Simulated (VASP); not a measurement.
A run of VASP 6.6.1:

File POSCAR:

```
V
1.0
   -1.4716078297      1.4716078297      1.4716078297
    1.4716078297     -1.4716078297      1.4716078297
    1.4716078297      1.4716078297     -1.4716078297
V
1
Direct
    0.0000000000      0.0000000000      0.0000000000
```

Contents of INCAR.step1:

```
SYSTEM = V
ALGO = Normal
EDIFF = 1E-4
ENCUT = 520
GGA = PE
ISMEAR = -1
LASPH = .TRUE.
LCHARG = .FALSE.
LREAL = .FALSE.
LWAVE = .TRUE.
NBANDS = 12
NELM = 80
PREC = Accurate
SIGMA = 0.1
```

File INCAR.step2:

```
SYSTEM = V
ALGO = Normal
EDIFF = 1E-6
ENCUT = 520
ISIF = 2
ISMEAR = -1
ISTART = 1
LASPH = .TRUE.
LCHARG = .FALSE.
LMIXTAU = .TRUE.
LREAL = .FALSE.
LWAVE = .FALSE.
METAGGA = R2SCAN
NBANDS = 12
NELM = 80
PREC = Accurate
SIGMA = 0.1
```

The input KPOINTS:

```
k-points
0
G
  24 24 24
  0 0 0
```

Potentials or basis: VASP PAW PBE potentials, release 64 (V_sv).

Command:

```console
$ cat potpaw_PBE.64/V_sv/POTCAR > POTCAR
$ cp INCAR.step1 INCAR
$ mpirun -np 1 vasp_std > vasp.out
$ cp INCAR.step2 INCAR
$ mpirun -np 1 vasp_std > vasp.out
```

Hardware: 1 thread of Intel Xeon 8481C (shared host).

Question: Estimate the wall time of this run.

Answer: It took 3.1 min on 1 thread of Intel Xeon 8481C, with other jobs on the host, peak memory 0.18 GiB. Counts: k points 413.
